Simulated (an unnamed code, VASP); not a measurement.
This is a calculation of CdS for VASP 6.6.1.

File INCAR:

```
SYSTEM = CdS
PREC = Accurate
ENCUT = 520
EDIFF = 1E-7
ISMEAR = -1
SIGMA = 0.05
LREAL = .FALSE.
LASPH = .TRUE.
NELM = 100
ALGO = Normal
ISIF = 2
LWAVE = .FALSE.
LCHARG = .FALSE.
GGA = RP
IVDW = 12
NBANDS = 26
```

File KPOINTS:

```
Automatic mesh
0
G
  7 7 4
  0 0 0
```

POSCAR

```
CdS
1.0
    4.2046115259      0.0000000000      0.0000000000
   -2.1023057629      3.6413003944      0.0000000000
    0.0000000000      0.0000000000      6.8256549035
Cd S
2 2
Direct
    0.6666666667      0.3333333333      0.5000000000
    0.3333333333      0.6666666667      0.0000000000
    0.6666666667      0.3333333333      0.8750000000
    0.3333333333      0.6666666667      0.3750000000
```

Potentials or basis: VASP PAW PBE potentials, release 64 (Cd, S).

Launch:

```console
$ cat potpaw_PBE.64/Cd/POTCAR potpaw_PBE.64/S/POTCAR > POTCAR
$ mpirun -np 1 vasp_std > vasp.out
```

Q: Translate it to the unnamed code. Potentials there: unnamed-code PAW.

A: As run (the cutoff follows the program's own potentials):

File input.yaml:

```yaml
crystal:
  lattice:
    - [4.2046115259, 0.0, 0.0]
    - [-2.1023057629, 3.6413003944, 0.0]
    - [0.0, 0.0, 6.8256549035]
  atoms:
    - { symbol: Cd, position: [0.6666666667, 0.3333333333, 0.5] }
    - { symbol: Cd, position: [0.3333333333, 0.6666666667, 0.0] }
    - { symbol: S, position: [0.6666666667, 0.3333333333, 0.875] }
    - { symbol: S, position: [0.3333333333, 0.6666666667, 0.375] }
hamiltonian:
  xc: rpbe
  pseudopotentials: { kind: paw }
  dispersion: d3bj
kpoints:
  mp_grid: { grid: [7, 7, 4] }
scf:
  occupations: { method: fermi_dirac, width: 0.05 }
output:
  forces: true
  stress: true
  eigenvalues: true
```

Potentials or basis: unnamed-code PAW.

The run is started by

```console
$ dft run input.yaml --threads 2 --pin off --max-ram 5120MiB --backend cpu --events-out ev --progress --plain --runs-dir out
```

Both were run:

|  | VASP | unnamed code | unnamed code less VASP |
| --- | --- | --- | --- |
| gap on the k mesh at the Fermi level (eV) | 1.29 | 1.29 | 0.000 |
| least direct gap on the mesh (eV) | 1.29 | 1.29 | 0.000 |
| pressure (GPa) | -5.8 | -6.1 | -0.28 |
| traceless stress, the component that is largest in VASP (GPa) | 0.21 | 0.20 | -0.012 |
| rms of the force components (eV/Å) | 0.046 | 0.046 | -0.0007 |

VASP's potentials were made for PBE, not for RPBE. Atom by atom the forces differ by 0.001 eV/Å (rms over components). VASP's potentials hold 36 valence electrons a cell and the unnamed code's 52, so a difference there can come from the potentials and not from the codes.

Noted on the unnamed code's run: odd divisions of the mesh miss points on the zone boundary, where band edges often lie, so the gap on the mesh can be too wide.

Run times:

|  | VASP | unnamed code |
| --- | --- | --- |
| wall time | not given | 3.8 s |
| run on | 1 core | 2 threads |
| processor | Intel Xeon Platinum 8259CL (Skylake/Cascade Lake) | Arm Neoverse V1 |
| launch command | `mpirun -np 1 vasp_std > vasp.out` | `dft run input.yaml --threads 2 --pin off --max-ram 5120MiB --backend cpu --events-out ev --progress --plain --runs-dir out` |

Each run was timed once on a shared host, so it is rough. A time includes anything else that the run computed. The unnamed code was a development build. These times show the scale of the cost.
